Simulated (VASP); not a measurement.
# BN (F-43m) in VASP: a series of runs

Runs on BN. Level: LDA. Tasks: relaxation of cell and atoms, single point.

Everything below comes from runs of VASP 6.6.1. Logs are shortened: lines on timing, memory, paths and dates and some standing lists are left out, and cuts for length are marked.

### Step 1. The cell of the first run

It takes space group F-43m (No. 216, cubic). The conventional cell has a = 3.581 Å, b = 3.581 Å, c = 3.581 Å, α = 90.00°, β = 90.00°, γ = 90.00°. B (site symmetry -43m) has 4 N at 1.55 Å within 2.1 Å. Within 2.1 Å of N (site symmetry -43m) lie 4 B at 1.55 Å.

### Step 2. Relaxation of cell and atoms, LDA, target pressure -3 GPa, at which the enthalpy is minimised

INCAR reads:

```
ALGO = Normal
EDIFF = 1E-7
EDIFFG = -0.001
ENCUT = 600
GGA_COMPAT = False
IBRION = 2
ISIF = 3
ISMEAR = 0
LASPH = True
LCHARG = False
LREAL = False
LWAVE = False
NELM = 120
NELMIN = 4
NSW = 80
PREC = Accurate
PSTRESS = -30.0
SIGMA = 0.01
```

KPOINTS reads:

```
k-points
0
Gamma
  12 12 12
```

POSCAR reads:

```
BN
1.0
    0.0000000000      1.7902744218      1.7902744218
    1.7902744218      0.0000000000      1.7902744218
    1.7902744218      1.7902744218      0.0000000000
B N
1 1
Direct
    0.0000000000      0.0000000000      0.0000000000
    0.7500000000      0.7500000000      0.7500000000
```

Potentials or basis: VASP PAW LDA potentials, release 64 (B, N).

Run with:

```
> cat potpaw_LDA.64/B/POTCAR potpaw_LDA.64/N/POTCAR > POTCAR
> mpirun -np 1 vasp_std > vasp.out
```

OUTCAR:

```text
EDIFF = 1E-7
   EDIFFG = -0.001
   ENCUT = 600
   IBRION = 2
   ISIF = 3
   ISMEAR = 0
   LASPH = True
   LREAL = False
   NELM = 120
   NELMIN = 4
   NSW = 80
   PREC = Accurate
   PSTRESS = -30.0

 ion  position               nearest neighbor table
   1  0.000  0.000  0.000-   2 1.55   2 1.55   2 1.55   2 1.55
   2  0.750  0.750  0.750-   1 1.55   1 1.55   1 1.55   1 1.55

  LATTYP: Found a face centered cubic cell.
 ALAT       =     3.5805488436

  Lattice vectors:

 A1 = (   0.0000000000,   1.7902744218,   1.7902744218)
 A2 = (   1.7902744218,   0.0000000000,   1.7902744218)
 A3 = (   1.7902744218,   1.7902744218,   0.0000000000)

Analysis of symmetry for initial positions (statically):
=====================================================================
 Subroutine PRICEL returns:
 Original cell was already a primitive cell.

 Routine SETGRP: Setting up the symmetry group for a
 face centered cubic supercell.

 Subroutine GETGRP returns: Found 24 space group operations
 (whereof 24 operations were pure point group operations)
 out of a pool of 48 trial point group operations.

The static configuration has the point symmetry T_d .

Analysis of symmetry for dynamics (positions and initial velocities):
=====================================================================
 Subroutine PRICEL returns:
 Original cell was already a primitive cell.

 Routine SETGRP: Setting up the symmetry group for a
 face centered cubic supercell.

 Subroutine GETGRP returns: Found 24 space group operations
 (whereof 24 operations were pure point group operations)
 out of a pool of 48 trial point group operations.

The dynamic configuration has the point symmetry T_d .

 Subroutine INISYM returns: Found 24 space group operations
 (whereof 24 operations are pure point group operations),
 and found     1 'primitive' translations

----------------------------------------------------------------------------------------

                                     Primitive cell

  volume of cell :      11.4760

  direct lattice vectors                    reciprocal lattice vectors
     0.000000000  1.790274422  1.790274422    -0.279286792  0.279286792  0.279286792
     1.790274422  0.000000000  1.790274422     0.279286792 -0.279286792  0.279286792
     1.790274422  1.790274422  0.000000000     0.279286792  0.279286792 -0.279286792

  length of vectors
     2.531830368  2.531830368  2.531830368     0.483738914  0.483738914  0.483738914

  position of ions in fractional coordinates (direct lattice)
     0.000000000  0.000000000  0.000000000
     0.750000000  0.750000000  0.750000000

  ion indices of the primitive-cell ions
   primitive index   ion index
                 1           1
                 2           2

----------------------------------------------------------------------------------------

 KPOINTS: k-points

Automatic generation of k-mesh.
 Grid dimensions read from file:
 generate k-points for:   12   12   12

 Generating k-lattice:

  Cartesian coordinates                     Fractional coordinates (reciprocal lattice)
    -0.023273899  0.023273899  0.023273899     0.083333333  0.000000000  0.000000000
     0.023273899 -0.023273899  0.023273899     0.000000000  0.083333333  0.000000000
     0.023273899  0.023273899 -0.023273899     0.000000000  0.000000000  0.083333333

  Length of vectors
     0.040311576  0.040311576  0.040311576

  Shift w.r.t. Gamma in fractional coordinates (k-lattice)
     0.000000000  0.000000000  0.000000000

 Subroutine IBZKPT returns following result:
 ===========================================

 Found     72 irreducible k-points:

 Following reciprocal coordinates:
            Coordinates               Weight
  0.000000  0.000000  0.000000      1.000000
  0.083333  0.000000  0.000000      8.000000
  0.166667  0.000000  0.000000      8.000000
  0.250000  0.000000  0.000000      8.000000
  0.333333  0.000000  0.000000      8.000000
  0.416667  0.000000  0.000000      8.000000
[... 16 lines left out ...]
  0.500000  0.166667  0.000000     24.000000
 -0.416667  0.166667  0.000000     24.000000
 [... further k-points ...]
   k-points           NKPTS =     72   k-points in BZ     NKDIM =     72   number of bands    NBANDS=      8
   number of dos      NEDOS =    301   number of ions     NIONS =      2
   total plane-waves  NPLWV =   8000
   dimension x,y,z NGX =    20 NGY =   20 NGZ =   20
   dimension x,y,z NGXF=    40 NGYF=   40 NGZF=   40
   ions per type =               1   1
   NGX,Y,Z   is equivalent  to a cutoff of  13.13, 13.13, 13.13 a.u.
   NGXF,Y,Z  is equivalent  to a cutoff of  26.26, 26.26, 26.26 a.u.
 SYSTEM =  unknown system
   PREC   = accura    normal or accurate (medium, high low for compatibility)
   ISTART =      0    job   : 0-new  1-cont  2-samecut
   ICHARG =      2    charge: 1-file 2-atom 10-const
   ISPIN  =      1    spin polarized calculation?
   LNONCOLLINEAR =      F non collinear calculations
   LSORBIT =      F    spin-orbit coupling
   LASPH  =      T    aspherical Exc in radial PAW
   ENCUT  =  600.0 eV  44.10 Ry    6.64 a.u.   5.06  5.06  5.06*2*pi/ulx,y,z
   NELM   =    120;   NELMIN=  4; NELMDL= -5     # of ELM steps
   EDIFF  = 0.1E-06   stopping-criterion for ELM
   LREAL  =      F    real-space projection
   EDIFFG = -.1E-02   stopping-criterion for IOM
   NSW    =     80    number of steps for IOM
   IBRION =      2    ionic relax: 0-MD 1-quasi-New 2-CG
   NFREE  =      1    steps in history (QN), initial steepest desc. (CG)
   ISIF   =      3    stress and relaxation
   ISYM   =      2    0-nonsym 1-usesym 2-fastsym
   POTIM  = 0.5000    time-step for ionic-motion
   TEBEG  =    0.0;   TEEND  =   0.0 temperature during run
   PSTRESS=  -30.0 pullay stress
   NELECT =       8.0000    total number of electrons
   NUPDOWN=      -1.0000    fix difference up-down
   EMIN   =  10.00;   EMAX   =-10.00  energy-range for DOS
   EFERMI =   0.00;   METHOD = LEGACY
   ISMEAR =     0;   SIGMA  =   0.01  broadening in eV -4-tet -1-fermi 0-gaus
   EFERMI_NEDOS =   21; number of points for ismear=-14 and -15
   IALGO  =     38    algorithm
   IMIX   =      4    mixing-type and parameters
     AMIX     =   0.40;   BMIX     =  1.00
     AMIX_MAG =   1.60;   BMIX_MAG =  1.00
  volume/ion in A,a.u.               =       5.74        38.72
  Fermi-wavevector in a.u.,A,eV,Ry     =   1.451583  2.743094 28.668745  2.107093
  Thomas-Fermi vector in A             =   2.569064
   LORBIT       =      0    0 simple, 1 ext, 2 COOP (PROOUT), +10 PAW based schemes
   GGA     = CA    functional components
   LHFCALC =     F    Hartree Fock is set to
   AEXX    =    0.0000 exact exchange contribution
   IVDW    =     0    specifies the selected vdW correction
   LEPSILON=     F    determine dielectric tensor
   LRPA    =     F    only Hartree local field effects (RPA)
 conjugate gradient relaxation of ions
 non-spin polarized calculation
 Gauss-broadening in eV      SIGMA  =   0.01
  energy-cutoff  :      600.00
  volume of cell :       11.48
 maximum number of plane-waves:       392
   NGX = 11   NGY = 11   NGZ = 11

--------------------------------------- Ionic step        1  -------------------------------------------

 number of electron       7.9999999 magnetization

 Free energy of the ion-electron system (eV)
  ---------------------------------------------------
  ext. energy  EPLUGINS =         0.00000000
  ---------------------------------------------------
  free energy    TOTEN  =       -19.41630805 eV

  energy without entropy =      -19.41630805  energy(sigma->0) =      -19.41630805

------------------------ aborting loop because EDIFF is reached ----------------------------------------

  FORCE on cell =-STRESS in cart. coord.  units (eV):
  Direction    XX          YY          ZZ          XY          YZ          ZX
  --------------------------------------------------------------------------------------
  -------------------------------------------------------------------------------------
  Total        0.0523805      0.0523805      0.0523805      0.0000000      0.0000000      0.0000000
  in kB        7.3129282      7.3129282      7.3129282      0.0000000      0.0000000      0.0000000
  external PRESSURE =      37.3129282 kB  Pullay stress =     -30.0000000 kB

 VOLUME and BASIS-vectors are now :
 -----------------------------------------------------------------------------
  energy-cutoff  :      600.00
  volume of cell :       11.48
      direct lattice vectors                 reciprocal lattice vectors
     0.000000000  1.790274422  1.790274422    -0.279286792  0.279286792  0.279286792
     1.790274422  0.000000000  1.790274422     0.279286792 -0.279286792  0.279286792
     1.790274422  1.790274422  0.000000000     0.279286792  0.279286792 -0.279286792
[... 46 lines left out ...]
  FREE ENERGIE OF THE ION-ELECTRON SYSTEM (eV)
  ---------------------------------------------------
  free  energy   TOTEN  =       -19.4120039577 eV

  energy  without entropy=      -19.4120039577  energy(sigma->0) =      -19.41200396

  enthalpy is  TOTEN    =       -19.6310683818 eV   P V=       -0.2190644241

--------------------------------------- Ionic step        3  -------------------------------------------

 number of electron       7.9999999 magnetization

 Free energy of the ion-electron system (eV)
  ---------------------------------------------------
  ext. energy  EPLUGINS =         0.00000000
  ---------------------------------------------------
  free energy    TOTEN  =       -19.41552831 eV

  energy without entropy =      -19.41552831  energy(sigma->0) =      -19.41552831

 E-fermi :   7.7564     XC(G=0): -13.1979

 val. band max:        7.6319331153   @ k =   0.0000   0.0000   0.0000
 cond. band min:      11.9982822861   @ k =   0.5000   0.5000   0.0000
 fundamental gap:      4.3663491708
 Fermi energy:         7.7563537944

 k-point     1 :       0.0000    0.0000    0.0000
  band No.  band energies     occupation
      1     -12.6577      2.00000
      2       7.6319      2.00000
      3       7.6319      2.00000
      4       7.6319      2.00000
      5      16.4063      0.00000
      6      16.4063      0.00000
      7      16.4063      0.00000
      8      18.3876      0.00000

 k-point     2 :       0.0833    0.0000    0.0000
  band No.  band energies     occupation
      1     -12.4855      2.00000
      2       6.7148      2.00000
      3       7.4459      2.00000
      4       7.4459      2.00000
      5      16.6639      0.00000
      6      16.6869      0.00000
      7      16.6869      0.00000
      8      18.9058      0.00000
[... 221 lines left out ...]
 k-point    23 :       0.5000    0.1667    0.0000
  band No.  band energies     occupation
      1      -8.1121      2.00000
      2      -2.2647      2.00000
      3       3.8643      2.00000
      4       4.6785      2.00000
      5      16.4650      0.00000
      6      20.1872      0.00000
      7      20.2745      0.00000
      8      22.7764      0.00000

 k-point    24 :      -0.4167    0.1667    0.0000
  band No.  band energies     occupation
      1      -7.9111      2.00000
      2      -2.5512      2.00000
      3       3.4516      2.00000
      4       5.0022      2.00000
      5      16.9153      0.00000
      6      19.8734      0.00000
      7      20.0547      0.00000
      8      23.4024      0.00000

 [... further k-points ...]

------------------------ aborting loop because EDIFF is reached ----------------------------------------

  FORCE on cell =-STRESS in cart. coord.  units (eV):
  Direction    XX          YY          ZZ          XY          YZ          ZX
  --------------------------------------------------------------------------------------
  -------------------------------------------------------------------------------------
  Total       -0.2172199     -0.2172199     -0.2172199     -0.0000000     -0.0000000      0.0000000
  in kB      -30.0425060    -30.0425060    -30.0425060     -0.0000000     -0.0000000      0.0000000
  external PRESSURE =      -0.0425060 kB  Pullay stress =     -30.0000000 kB

 VOLUME and BASIS-vectors are now :
 -----------------------------------------------------------------------------
  energy-cutoff  :      600.00
  volume of cell :       11.58
      direct lattice vectors                 reciprocal lattice vectors
    -0.000000000  1.795896668  1.795896668    -0.278412455  0.278412455  0.278412455
     1.795896668  0.000000000  1.795896668     0.278412455 -0.278412455  0.278412455
     1.795896668  1.795896668  0.000000000     0.278412455  0.278412455 -0.278412455

 POSITION                                       TOTAL-FORCE (eV/Angst)
 -----------------------------------------------------------------------------------
      0.00000      0.00000      0.00000         0.000000      0.000000     -0.000000
      2.69385      2.69385      2.69385        -0.000000     -0.000000      0.000000
 -----------------------------------------------------------------------------------
    total drift:                                0.000000      0.000000      0.000000

  FREE ENERGIE OF THE ION-ELECTRON SYSTEM (eV)
  ---------------------------------------------------
  free  energy   TOTEN  =       -19.4155283133 eV

  energy  without entropy=      -19.4155283133  energy(sigma->0) =      -19.41552831

  enthalpy is  TOTEN    =       -19.6324408744 eV   P V=       -0.2169125612

 reached required accuracy - stopping structural energy minimisation
```

Run time: 12 s. Hardware: 1 thread of Intel Xeon (Emerald Rapids), shared host; peak memory 0.12 GiB.

Results:

```
Free energy                                                : -19.4155 eV
Relaxed volume                                             : 5.79 Å³/atom
Relaxed cell                                               : a = 2.540 Å, b = 2.540 Å, c = 2.540 Å, α = 60.00°, β = 60.00°, γ = 60.00°
Space group after relaxing (to 0.1 Å)                      : F-43m (No. 216)
Energy change on relaxing (the run minimises the enthalpy) : +0.4 meV/atom
Ionic steps                                                : 3
Pressure after relaxing                                    : -3.0 GPa
Band gap on the k mesh                                     : 4.37 eV (least direct gap 8.77 eV)
```

The path:
```csv
step,energy change (eV),largest force (eV/Å),pressure (GPa),volume (Å³)
1,0.0000,0.0000,0.73,11.48
2,0.0043,0.0000,-6.79,11.70
3,0.0008,0.0000,-3.00,11.58
```

Final structure:
```
CELL_PARAMETERS angstrom
0.00000 1.79590 1.79590
1.79590 0.00000 1.79590
1.79590 1.79590 0.00000
ATOMIC_POSITIONS crystal
B 0.00000 0.00000 0.00000
N 0.75000 0.75000 0.75000
```

Levels at points of the mesh, in eV from the valence-band top:
| k point | band 2 | band 3 | band 4 | band 5 | band 6 | band 7 |
| --- | --- | --- | --- | --- | --- | --- |
| (0.00, 0.00, 0.00) | 0.00 | 0.00 | 0.00 | 8.77 | 8.77 | 8.77 |
| (0.50, 0.00, 0.00) | -10.89 | -1.98 | -1.98 | 10.46 | 10.67 | 10.67 |
| (0.50, 0.50, 0.00) | -9.01 | -5.02 | -5.02 | 4.37 | 9.25 | 17.99 |

Caveat: the cell is relaxed towards a set pressure, so the run minimises the enthalpy, not the energy. A k mesh can miss the band edges.

[end of part 1 of 2]
